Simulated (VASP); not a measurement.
# MoS2 in VASP: single point with PBEsol+D3(BJ)

Aim: the single point of MoS2 with PBEsol+D3(BJ).

Program: VASP 6.6.1. These are calculated values, not measurements. Logs are shortened: lines on timing, memory, paths and dates and some standing lists are left out, and cuts for length are marked.

## (1) The cell of the first run

The cell holds a slab with vacuum, 3 atoms: a = 3.174 Å, b = 3.174 Å, c = 25.900 Å, α = 90.00°, β = 90.00°, γ = 120.00°.

## (2) Single point, PBEsol+D3(BJ)

INCAR

```
SYSTEM = MoS2
  PREC = Accurate
  ENCUT = 400
  EDIFF = 1E-6
  ISMEAR = 0
  SIGMA = 0.04
  LREAL = .FALSE.
  LASPH = .TRUE.
  NELM = 120
  ALGO = Normal
  ISIF = 2
  LWAVE = .FALSE.
  LCHARG = .FALSE.
  LDIPOL = .TRUE.
  IDIPOL = 3
  DIPOL = 0.5 0.5 0.363
  GGA = PS
  IVDW = 12
  NBANDS = 20
  GGA_COMPAT = .FALSE.
  NELMDL = -8
```

KPOINTS

```
Automatic mesh
0
G
  12 12 1
  0 0 0
```

POSCAR

```
MoS2
1.0
    3.1736137072      0.0000000000      0.0000000000
   -1.5868068536      2.7484300922      0.0000000000
    0.0000000000      0.0000000000     25.9000000000
S Mo
2 1
Direct
    0.6666666667      0.3333333333      0.3038405318
    0.6666666667      0.3333333333      0.4228598301
    0.3333333333      0.6666666667      0.3634662098
```

Potentials or basis: VASP PAW PBE potentials, release 64 (S, Mo_sv).

Launch:

```console
cat potpaw_PBE.64/S/POTCAR potpaw_PBE.64/Mo_sv/POTCAR > POTCAR
mpirun -np 1 vasp_std > vasp.out
```

OUTCAR:

```text
SYSTEM = MoS2
   PREC = Accurate
   ENCUT = 400
   EDIFF = 1E-6
   ISMEAR = 0
   LREAL = .FALSE.
   LASPH = .TRUE.
   NELM = 120
   ISIF = 2
   GGA = PS
   IVDW = 12
   NELMDL = -8
 IVDW          = 12

 ion  position               nearest neighbor table
   1  0.667  0.333  0.304-   3 2.40   3 2.40   3 2.40
   2  0.667  0.333  0.423-   3 2.39   3 2.39   3 2.39
   3  0.333  0.667  0.363-   2 2.39   2 2.39   2 2.39   1 2.40   1 2.40   1 2.40

  LATTYP: Found a hexagonal cell.
 ALAT       =     3.1736137072
 C/A-ratio  =     8.1610436523

  Lattice vectors:

 A1 = (   3.1736137072,   0.0000000000,   0.0000000000)
 A2 = (  -1.5868068536,   2.7484300922,   0.0000000000)
 A3 = (   0.0000000000,   0.0000000000,  25.9000000000)

Analysis of symmetry for initial positions (statically):
=====================================================================
 Subroutine PRICEL returns:
 Original cell was already a primitive cell.

 Routine SETGRP: Setting up the symmetry group for a
 hexagonal supercell.

 Subroutine GETGRP returns: Found  6 space group operations
 (whereof  6 operations were pure point group operations)
 out of a pool of 24 trial point group operations.

The static configuration has the point symmetry C_3v.

Analysis of symmetry for dynamics (positions and initial velocities):
=====================================================================
 Subroutine PRICEL returns:
 Original cell was already a primitive cell.

 Routine SETGRP: Setting up the symmetry group for a
 hexagonal supercell.

 Subroutine GETGRP returns: Found  6 space group operations
 (whereof  6 operations were pure point group operations)
 out of a pool of 24 trial point group operations.

The dynamic configuration has the point symmetry C_3v.

 Subroutine INISYM returns: Found  6 space group operations
 (whereof  6 operations are pure point group operations),
 and found     1 'primitive' translations

----------------------------------------------------------------------------------------

                                     Primitive cell

  volume of cell :     225.9116

  direct lattice vectors                    reciprocal lattice vectors
     3.173613707  0.000000000  0.000000000     0.315098211  0.181922037  0.000000000
    -1.586806854  2.748430092  0.000000000     0.000000000  0.363844073  0.000000000
     0.000000000  0.000000000 25.900000000     0.000000000  0.000000000  0.038610039

  length of vectors
     3.173613707  3.173613707 25.900000000     0.363844073  0.363844073  0.038610039

  position of ions in fractional coordinates (direct lattice)
     0.666666667  0.333333333  0.303840532
     0.666666667  0.333333333  0.422859830
     0.333333333  0.666666667  0.363466210

  ion indices of the primitive-cell ions
   primitive index   ion index
                 1           1
                 2           2
                 3           3

----------------------------------------------------------------------------------------

 KPOINTS: Automatic mesh

Automatic generation of k-mesh.
 Grid dimensions read from file:
 generate k-points for:   12   12    1

 Generating k-lattice:

  Cartesian coordinates                     Fractional coordinates (reciprocal lattice)
     0.026258184  0.015160170  0.000000000     0.083333333 -0.000000000  0.000000000
     0.000000000  0.030320339  0.000000000     0.000000000  0.083333333  0.000000000
     0.000000000  0.000000000  0.038610039     0.000000000  0.000000000  1.000000000

  Length of vectors
     0.030320339  0.030320339  0.038610039

  Shift w.r.t. Gamma in fractional coordinates (k-lattice)
     0.000000000  0.000000000  0.000000000

 Subroutine IBZKPT returns following result:
 ===========================================

 Found     19 irreducible k-points:

 Following reciprocal coordinates:
            Coordinates               Weight
  0.000000  0.000000  0.000000      1.000000
  0.083333 -0.000000  0.000000      6.000000
  0.166667  0.000000  0.000000      6.000000
  0.250000 -0.000000  0.000000      6.000000
  0.333333 -0.000000  0.000000      6.000000
  0.416667  0.000000  0.000000      6.000000
[... 11 lines left out ...]
  0.333333  0.250000  0.000000     12.000000
  0.333333  0.333333  0.000000      2.000000
   k-points           NKPTS =     19   k-points in BZ     NKDIM =     19   number of bands    NBANDS=     20
   number of dos      NEDOS =    301   number of ions     NIONS =      3
   total plane-waves  NPLWV = 103680
   dimension x,y,z NGX =    24 NGY =   24 NGZ =  180
   dimension x,y,z NGXF=    48 NGYF=   48 NGZF=  360
   ions per type =               2   1
   NGX,Y,Z   is equivalent  to a cutoff of  12.57, 12.57, 11.55 a.u.
   NGXF,Y,Z  is equivalent  to a cutoff of  25.14, 25.14, 23.11 a.u.
 SYSTEM =  MoS2
   PREC   = accura    normal or accurate (medium, high low for compatibility)
   ISTART =      0    job   : 0-new  1-cont  2-samecut
   ICHARG =      2    charge: 1-file 2-atom 10-const
   ISPIN  =      1    spin polarized calculation?
   LNONCOLLINEAR =      F non collinear calculations
   LSORBIT =      F    spin-orbit coupling
   LASPH  =      T    aspherical Exc in radial PAW
   ENCUT  =  400.0 eV  29.40 Ry    5.42 a.u.   5.18  5.18 42.24*2*pi/ulx,y,z
   NELM   =    120;   NELMIN=  2; NELMDL= -8     # of ELM steps
   EDIFF  = 0.1E-05   stopping-criterion for ELM
   LREAL  =      F    real-space projection
   EDIFFG = 0.1E-04   stopping-criterion for IOM
   NSW    =      0    number of steps for IOM
   IBRION =     -1    ionic relax: 0-MD 1-quasi-New 2-CG
   NFREE  =      0    steps in history (QN), initial steepest desc. (CG)
   ISIF   =      2    stress and relaxation
   ISYM   =      2    0-nonsym 1-usesym 2-fastsym
   POTIM  = 0.5000    time-step for ionic-motion
   TEBEG  =    0.0;   TEEND  =   0.0 temperature during run
   PSTRESS=    0.0 pullay stress
   NELECT =      26.0000    total number of electrons
   NUPDOWN=      -1.0000    fix difference up-down
   EMIN   =  10.00;   EMAX   =-10.00  energy-range for DOS
   EFERMI =   0.00;   METHOD = LEGACY
   ISMEAR =     0;   SIGMA  =   0.04  broadening in eV -4-tet -1-fermi 0-gaus
   EFERMI_NEDOS =   21; number of points for ismear=-14 and -15
   IALGO  =     38    algorithm
   IMIX   =      4    mixing-type and parameters
     AMIX     =   0.40;   BMIX     =  1.00
     AMIX_MAG =   1.60;   BMIX_MAG =  1.00
  volume/ion in A,a.u.               =      75.30       508.18
  Fermi-wavevector in a.u.,A,eV,Ry     =   0.796318  1.504822  8.627755  0.634122
  Thomas-Fermi vector in A             =   1.902817
   LORBIT       =      0    0 simple, 1 ext, 2 COOP (PROOUT), +10 PAW based schemes
   GGA     = PS    functional components
   LHFCALC =     F    Hartree Fock is set to
   AEXX    =    0.0000 exact exchange contribution
   IVDW    =    12    specifies the selected vdW correction
   LEPSILON=     F    determine dielectric tensor
   LRPA    =     F    only Hartree local field effects (RPA)
 non-spin polarized calculation
 Gauss-broadening in eV      SIGMA  =   0.04
  energy-cutoff  :      400.00
  volume of cell :      225.91
 maximum number of plane-waves:      4135
 NGX is ok and might be reduce to    24
   NGX = 11   NGY = 11   NGZ = 85

 dipolmoment           0.000000      0.000000     -0.000002 electrons x Angstroem

 number of electron      26.0000000 magnetization

 dipolmoment           0.000000      0.000000      0.000248 electrons x Angstroem

 Free energy of the ion-electron system (eV)
  ---------------------------------------------------
  ext. energy  EPLUGINS =         0.00000000
  ---------------------------------------------------
  free energy    TOTEN  =       -23.41245013 eV

  energy without entropy =      -23.41245013  energy(sigma->0) =      -23.41245013

 E-fermi :  -2.6249     XC(G=0):  -2.9707

 val. band max:       -2.8980676420   @ k =   0.0000   0.0000   0.0000
 cond. band min:      -1.3122099814   @ k =   0.3333   0.3333   0.0000
 fundamental gap:      1.5858576606
 Fermi energy:        -2.6249433267

 k-point     1 :       0.0000    0.0000    0.0000
  band No.  band energies     occupation
      1     -63.6848      2.00000
      2     -37.8789      2.00000
      3     -37.6581      2.00000
      4     -37.6581      2.00000
      5     -17.1144      2.00000
      6     -15.7147      2.00000
[... 12 lines left out ...]
     19       2.7387      0.00000
     20       3.1078      0.00000

 k-point     2 :       0.0833   -0.0000    0.0000
  band No.  band energies     occupation
      1     -63.6822      2.00000
      2     -37.8735      2.00000
      3     -37.6852      2.00000
      4     -37.6642      2.00000
      5     -17.0088      2.00000
      6     -15.6737      2.00000
[... 12 lines left out ...]
     19       2.8750      0.00000
     20       3.2954      0.00000

 k-point     3 :       0.1667    0.0000    0.0000
  band No.  band energies     occupation
      1     -63.6749      2.00000
      2     -37.8589      2.00000
      3     -37.7586      2.00000
      4     -37.6809      2.00000
      5     -16.7089      2.00000
      6     -15.5572      2.00000
[... 12 lines left out ...]
     19       3.2732      0.00000
     20       3.7199      0.00000

 k-point     4 :       0.2500   -0.0000    0.0000
  band No.  band energies     occupation
      1     -63.6649      2.00000
      2     -37.8577      2.00000
      3     -37.8390      2.00000
      4     -37.7037      2.00000
      5     -16.2655      2.00000
      6     -15.3864      2.00000
[... 314 lines left out ...]
 k-point    18 :       0.3333    0.2500    0.0000
  band No.  band energies     occupation
      1     -63.6413      2.00000
      2     -37.9841      2.00000
      3     -37.8627      2.00000
      4     -37.7915      2.00000
      5     -14.9950      2.00000
      6     -14.8685      2.00000
[... 12 lines left out ...]
     19       5.3034      0.00000
     20       6.3988      0.00000

 k-point    19 :       0.3333    0.3333    0.0000
  band No.  band energies     occupation
      1     -63.6399      2.00000
      2     -37.9554      2.00000
      3     -37.9077      2.00000
      4     -37.7889      2.00000
      5     -14.9148      2.00000
      6     -14.8276      2.00000
[... 12 lines left out ...]
     19       4.7170      0.00000
     20       6.6944      0.00000

------------------------ aborting loop because EDIFF is reached ----------------------------------------

 vacuum level on the upper side and lower side of the slab       (xc-potential included)        -0.006        -0.011

 Edisp (eV)   -0.72476

 E8    (eV) :    -0.4752

  FORCE on cell =-STRESS in cart. coord.  units (eV):
  Direction    XX          YY          ZZ          XY          YZ          ZX
  --------------------------------------------------------------------------------------
  -------------------------------------------------------------------------------------
  Total      -1.67376    -1.67376     0.08877     0.00000     0.00000     0.00000
  in kB     -11.87042   -11.87042     0.62954     0.00000     0.00000     0.00000
  external pressure =       -7.70 kB  Pullay stress =        0.00 kB

 VOLUME and BASIS-vectors are now :
 -----------------------------------------------------------------------------
  energy-cutoff  :      400.00
  volume of cell :      225.91
      direct lattice vectors                 reciprocal lattice vectors
     3.173613707  0.000000000  0.000000000     0.315098211  0.181922037  0.000000000
    -1.586806854  2.748430092  0.000000000     0.000000000  0.363844073  0.000000000
     0.000000000  0.000000000 25.900000000     0.000000000  0.000000000  0.038610039

 POSITION                                       TOTAL-FORCE (eV/Angst)
 -----------------------------------------------------------------------------------
      1.58681      0.91614      7.86947        -0.000000     -0.000000     -0.019192
      1.58681      0.91614     10.95207        -0.000000     -0.000000      0.113151
     -0.00000      1.83229      9.41377         0.000000      0.000000     -0.093959
 -----------------------------------------------------------------------------------
    total drift:                                0.000000     -0.000000      0.000201

  FREE ENERGIE OF THE ION-ELECTRON SYSTEM (eV)
  ---------------------------------------------------
  free  energy   TOTEN  =       -24.1372114566 eV

  energy  without entropy=      -24.1372114566  energy(sigma->0) =      -24.13721146

 vacuum level on the upper side and lower side of the slab         3.008         3.003
```

Wall time 85 s (1 thread of Intel Xeon 8481C, shared host); peak memory 0.31 GiB.

What came out:

```yaml
Free_energy: -24.1372 eV
Largest_force: 0.113 eV/Å
Band_gap_on_the_k_mesh: 1.59 eV (least direct gap 1.68 eV)
Dispersion_energy_per_atom: -0.242 eV
```

Forces on the atoms (eV/Å):
```
S    0.000  0.000 -0.019
S    0.000  0.000  0.113
Mo   0.000  0.000 -0.094
```

Levels at points of the mesh, in eV from the valence-band top:
```tsv
k point	band 10	band 11	band 12	band 13	band 14	band 15	band 16	band 17
(0.00, 0.00, 0.00)	-1.78	-1.63	-1.63	0.00	2.75	2.75	3.07	3.07
(0.50, 0.00, 0.00)	-3.31	-1.88	-1.06	-0.70	2.21	2.75	3.89	4.40
```

Caveat: the PAW data sets were made with another functional, which shifts forces and pressure a little.
